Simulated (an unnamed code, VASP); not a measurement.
One calculation of BP, two programs

```
B P
1.0
     0.00567    2.26900    2.26900
     2.27467    0.00000    2.27467
     2.26900    2.26900    0.00567
B P
1 1
Direct
  0.00000 0.00000 0.00000
  0.75000 0.75000 0.75000
```

Change from the starting cell: strain +0.0050 x Voigt [0, 0, 0, 0, 1, 0], atoms carried along.

Alike in both runs: task single point; functional PBE; k mesh 10 × 10 × 10; occupations gaussian, width 0.05 eV; no spin polarisation.

|  | VASP | unnamed code |
| --- | --- | --- |
| version | VASP 6.6.1 | unnamed code |
| potentials or method | VASP PAW PBE potentials, release 64 (B, P), cutoff 520 eV | scalar-relativistic, plane waves, PAW |
| valence electrons in the cell | 8 | 8 |

|  | VASP | unnamed code | unnamed code less VASP |
| --- | --- | --- | --- |
| gap on the k mesh at the Fermi level (eV) | 1.23 | 1.24 | +0.004 |
| least direct gap on the mesh (eV) | 3.34 | 3.35 | +0.003 |
| pressure (GPa) | 0.9 | 1.1 | +0.24 |
| traceless stress, the component that is largest in VASP (GPa) | -1.03 | -1.03 | +0.001 |
| rms of the force components (eV/Å) | 0.021 | 0.021 | +0.0002 |

Atom by atom the forces differ by 0.000 eV/Å (rms over components).

Time and hardware:

- unnamed code: 3.1 s of wall time on 1 thread of an Arm Neoverse V2, started by `dft run input.yaml --threads 1 --pin off --max-ram 2560MiB --backend cpu --events-out ev --progress --plain --runs-dir out`.

Each time is that of a single run on a shared host, so it is rough. A run may also have computed things that aren't shown. The unnamed code was a development build. These times show the scale of the cost.
